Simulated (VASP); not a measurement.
# CdF2 (Fm-3m) in VASP: single point with LDA

Aim: the single point of CdF2 with LDA.

Program: VASP 6.6.1. These are calculated values, not measurements. Logs are shortened: lines on timing, memory, paths and dates and some standing lists are left out, and cuts for length are marked.

### Step 1. The cell of the first run

The structure is cubic, space group Fm-3m (No. 225). The conventional cell has a = 5.388 Å, b = 5.388 Å, c = 5.388 Å, α = 90.00°, β = 90.00°, γ = 90.00°. Cd (site symmetry m-3m) has 8 F at 2.33 Å within 3.1 Å. F (site symmetry -43m) has 4 Cd at 2.33 Å and 6 F at 2.69 Å within 3.1 Å.

### Step 2. Single point, LDA

The input, INCAR:

```
SYSTEM = CdF2
ALGO = Normal
EDIFF = 1E-6
ENCUT = 600
GGA_COMPAT = .FALSE.
ISIF = 2
ISMEAR = 1
LASPH = .TRUE.
LCHARG = .FALSE.
LREAL = .FALSE.
LWAVE = .FALSE.
NBANDS = 20
NELM = 120
PREC = Accurate
SIGMA = 0.02
```

The input, KPOINTS:

```
k-points
0
G
  6 6 6
  0 0 0
```

The input, POSCAR:

```
CdF2
1.0
    0.0000000000      2.6940000000      2.6940000000
    2.6940000000      0.0000000000      2.6940000000
    2.6940000000      2.6940000000      0.0000000000
Cd F
1 2
Direct
    0.0000000000      0.0000000000      0.0000000000
    0.2500000000      0.2500000000      0.2500000000
    0.7500000000      0.7500000000      0.7500000000
```

Potentials or basis: VASP PAW LDA potentials, release 64 (Cd, F).

Command:

```
$ cat potpaw_LDA.64/Cd/POTCAR potpaw_LDA.64/F/POTCAR > POTCAR
$ mpirun -np 1 vasp_std > vasp.out
```

OUTCAR:

```text
SYSTEM = CdF2
   EDIFF = 1E-6
   ENCUT = 600
   ISIF = 2
   ISMEAR = 1
   LASPH = .TRUE.
   LREAL = .FALSE.
   NELM = 120
   PREC = Accurate

 ion  position               nearest neighbor table
   1  0.000  0.000  0.000-   3 2.33   3 2.33   3 2.33   2 2.33   3 2.33   2 2.33   2 2.33   2 2.33

   2  0.250  0.250  0.250-   1 2.33   1 2.33   1 2.33   1 2.33
   3  0.750  0.750  0.750-   1 2.33   1 2.33   1 2.33   1 2.33

  LATTYP: Found a face centered cubic cell.
 ALAT       =     5.3880000000

  Lattice vectors:

 A1 = (   0.0000000000,   2.6940000000,   2.6940000000)
 A2 = (   2.6940000000,   0.0000000000,   2.6940000000)
 A3 = (   2.6940000000,   2.6940000000,   0.0000000000)

Analysis of symmetry for initial positions (statically):
=====================================================================
 Subroutine PRICEL returns:
 Original cell was already a primitive cell.

 Routine SETGRP: Setting up the symmetry group for a
 face centered cubic supercell.

 Subroutine GETGRP returns: Found 48 space group operations
 (whereof 48 operations were pure point group operations)
 out of a pool of 48 trial point group operations.

The static configuration has the point symmetry O_h .

Analysis of symmetry for dynamics (positions and initial velocities):
=====================================================================
 Subroutine PRICEL returns:
 Original cell was already a primitive cell.

 Routine SETGRP: Setting up the symmetry group for a
 face centered cubic supercell.

 Subroutine GETGRP returns: Found 48 space group operations
 (whereof 48 operations were pure point group operations)
 out of a pool of 48 trial point group operations.

The dynamic configuration has the point symmetry O_h .

 Subroutine INISYM returns: Found 48 space group operations
 (whereof 48 operations are pure point group operations),
 and found     1 'primitive' translations

----------------------------------------------------------------------------------------

                                     Primitive cell

  volume of cell :      39.1041

  direct lattice vectors                    reciprocal lattice vectors
     0.000000000  2.694000000  2.694000000    -0.185597624  0.185597624  0.185597624
     2.694000000  0.000000000  2.694000000     0.185597624 -0.185597624  0.185597624
     2.694000000  2.694000000  0.000000000     0.185597624  0.185597624 -0.185597624

  length of vectors
[... 73 lines left out ...]
   ENCUT  =  600.0 eV  44.10 Ry    6.64 a.u.   7.61  7.61  7.61*2*pi/ulx,y,z
   NELM   =    120;   NELMIN=  2; NELMDL= -5     # of ELM steps
   EDIFF  = 0.1E-05   stopping-criterion for ELM
   LREAL  =      F    real-space projection
   EDIFFG = 0.1E-04   stopping-criterion for IOM
   NSW    =      0    number of steps for IOM
   IBRION =     -1    ionic relax: 0-MD 1-quasi-New 2-CG
   NFREE  =      0    steps in history (QN), initial steepest desc. (CG)
   ISIF   =      2    stress and relaxation
   ISYM   =      2    0-nonsym 1-usesym 2-fastsym
   POTIM  = 0.5000    time-step for ionic-motion
   TEBEG  =    0.0;   TEEND  =   0.0 temperature during run
   PSTRESS=    0.0 pullay stress
   NELECT =      26.0000    total number of electrons
   NUPDOWN=      -1.0000    fix difference up-down
   EMIN   =  10.00;   EMAX   =-10.00  energy-range for DOS
   EFERMI =   0.00;   METHOD = LEGACY
   ISMEAR =     1;   SIGMA  =   0.02  broadening in eV -4-tet -1-fermi 0-gaus
   EFERMI_NEDOS =   21; number of points for ismear=-14 and -15
   IALGO  =     38    algorithm
   IMIX   =      4    mixing-type and parameters
     AMIX     =   0.40;   BMIX     =  1.00
     AMIX_MAG =   1.60;   BMIX_MAG =  1.00
  volume/ion in A,a.u.               =      13.03        87.96
  Fermi-wavevector in a.u.,A,eV,Ry     =   1.428867  2.700166 27.778468  2.041660
  Thomas-Fermi vector in A             =   2.548882
   LORBIT       =      0    0 simple, 1 ext, 2 COOP (PROOUT), +10 PAW based schemes
   GGA     = CA    functional components
   LHFCALC =     F    Hartree Fock is set to
   AEXX    =    0.0000 exact exchange contribution
   IVDW    =     0    specifies the selected vdW correction
   LEPSILON=     F    determine dielectric tensor
   LRPA    =     F    only Hartree local field effects (RPA)
 non-spin polarized calculation
 Methfessel and Paxton  Order N= 1 SIGMA  =   0.02
  energy-cutoff  :      600.00
  volume of cell :       39.10
 maximum number of plane-waves:      1315
   NGX = 15   NGY = 15   NGZ = 15

 number of electron      25.9999977 magnetization

 Free energy of the ion-electron system (eV)
  ---------------------------------------------------
  ext. energy  EPLUGINS =         0.00000000
  ---------------------------------------------------
  free energy    TOTEN  =       -12.71912608 eV

  energy without entropy =      -12.71912608  energy(sigma->0) =      -12.71912608

 E-fermi :  -1.5783     XC(G=0): -11.1269

 val. band max:       -1.6843851716   @ k =  -0.3333   0.5000   0.1667
 cond. band min:       1.1339526540   @ k =   0.0000   0.0000   0.0000
 fundamental gap:      2.8183378256
 Fermi energy:        -1.5782626267

 k-point     1 :       0.0000    0.0000    0.0000
  band No.  band energies     occupation
      1     -22.1110      2.00000
      2     -20.9286      2.00000
      3      -7.3057      2.00000
      4      -7.3057      2.00000
      5      -7.3057      2.00000
      6      -6.0246      2.00000
[... 357 lines left out ...]
     19      18.2062      0.00000
     20      18.7040      0.00000

------------------------ aborting loop because EDIFF is reached ----------------------------------------

  FORCE on cell =-STRESS in cart. coord.  units (eV):
  Direction    XX          YY          ZZ          XY          YZ          ZX
  --------------------------------------------------------------------------------------
  -------------------------------------------------------------------------------------
  Total       -1.2001825     -1.2001825     -1.2001825     -0.0000000      0.0000000      0.0000000
  in kB      -49.1739514    -49.1739514    -49.1739514     -0.0000000      0.0000000      0.0000000
  external PRESSURE =     -49.1739514 kB  Pullay stress =       0.0000000 kB

 VOLUME and BASIS-vectors are now :
 -----------------------------------------------------------------------------
  energy-cutoff  :      600.00
  volume of cell :       39.10
      direct lattice vectors                 reciprocal lattice vectors
     0.000000000  2.694000000  2.694000000    -0.185597624  0.185597624  0.185597624
     2.694000000  0.000000000  2.694000000     0.185597624 -0.185597624  0.185597624
     2.694000000  2.694000000  0.000000000     0.185597624  0.185597624 -0.185597624

 POSITION                                       TOTAL-FORCE (eV/Angst)
 -----------------------------------------------------------------------------------
      0.00000      0.00000      0.00000        -0.000000     -0.000000     -0.000000
      1.34700      1.34700      1.34700        -0.000000     -0.000000      0.000000
      4.04100      4.04100      4.04100         0.000000      0.000000      0.000000
 -----------------------------------------------------------------------------------
    total drift:                                0.000000     -0.000000      0.000000

  FREE ENERGIE OF THE ION-ELECTRON SYSTEM (eV)
  ---------------------------------------------------
  free  energy   TOTEN  =       -12.7191260814 eV

  energy  without entropy=      -12.7191260814  energy(sigma->0) =      -12.71912608
```

Run time: 17 s. Hardware: 1 thread of Intel Xeon Platinum 8488C (Sapphire Rapids), shared host; peak memory 0.15 GiB.

Results:

| Quantity | Value |
| --- | --- |
| Free energy | -12.7191 eV |
| Pressure | -4.9 GPa |
| Band gap on the k mesh | 2.82 eV (least direct gap 3.28 eV) |

Caveat: the cell stands under tension.
